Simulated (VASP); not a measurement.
A run of VASP 6.6.1:

The input INCAR:

```
ALGO     = Normal         # electronic algorithm
EDIFF    = 1E-6           # SCF threshold, eV
ENCUT    = 600            # plane-wave cutoff, eV
GGA      = PE             # functional
GGA_COMPAT= False        
ISIF     = 2              # what is computed and relaxed
ISMEAR   = 0              # smearing method
LASPH    = True           # aspherical terms in the spheres
LCHARG   = False          # write CHGCAR
LREAL    = False          # projectors in reciprocal space
LWAVE    = False          # write WAVECAR
NBANDS   = 11             # bands
NELM     = 120            # most SCF steps
PREC     = Accurate       # precision mode
SIGMA    = 0.02           # smearing width, eV
```

File KPOINTS:

```
k-points
0
Gamma
  10 10 10
```

POSCAR

```
SiC
1.0
    0.0000000000      2.1220730375      2.1220730375
    2.1220730375      0.0000000000      2.1220730375
    2.1220730375      2.1220730375      0.0000000000
Si C
1 1
Direct
    0.0000000000      0.0000000000      0.0000000000
    0.2500000000      0.2500000000      0.2500000000
```

Potentials or basis: VASP PAW PBE potentials, release 64 (Si, C).

Launch:

```console
$ cat potpaw_PBE.64/Si/POTCAR potpaw_PBE.64/C/POTCAR > POTCAR
$ mpirun -np 1 vasp_std > vasp.out
```

Hardware: 1 thread of Intel Xeon 8481C (shared host).

Question: Estimate the wall time of this run.

Answer: Wall time 4.7 s on 1 thread of Intel Xeon 8481C, with other jobs on the host, peak memory 0.14 GiB. Counts: scf iterations 12, k points 47.
